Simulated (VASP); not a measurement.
Sn, 2 atoms in the cell. The structure is cubic, space group Fd-3m (No. 227). Conventional cell: a = 6.570 Å, b = 6.570 Å, c = 6.570 Å, α = 90.00°, β = 90.00°, γ = 90.00°. Sn (site symmetry -43m) has 4 Sn at 2.84 Å within 3.7 Å. This isn't the form of Sn at room conditions, which is tetragonal (white tin).

| Property | Result |
| --- | --- |
| Program | VASP 6.6.1 |
| Task | single point |
| Functional | r2SCAN |
| Dispersion | rVV10 |
| Potentials or basis | VASP PAW PBE potentials, release 64 (Sn_d) |
| Cutoff | 550 eV |
| k mesh | 6 × 6 × 6 |
| Occupations | gaussian, width 0.1 eV |
| Spin | no spin polarisation |
| Dipole correction | no |
| Further INCAR settings | ALGO = Normal; EDIFF = 1e-06; NBANDS = 21 |

Potentials or basis: VASP PAW PBE potentials, release 64 (Sn_d).

Run with:

```bash
$ cat potpaw_PBE.64/Sn_d/POTCAR > POTCAR
$ cp INCAR.step1 INCAR
$ mpirun -np 1 vasp_std > vasp.out
$ cp INCAR.step2 INCAR
$ mpirun -np 1 vasp_std > vasp.out
```

Hardware: 1 thread of Intel Xeon 8481C, on a shared host.

Task: Estimate the wall time of this run.

Result: Wall time 3.1 min on 1 thread of Intel Xeon 8481C, on a shared host, peak memory 0.39 GiB. Counts: k points 16.
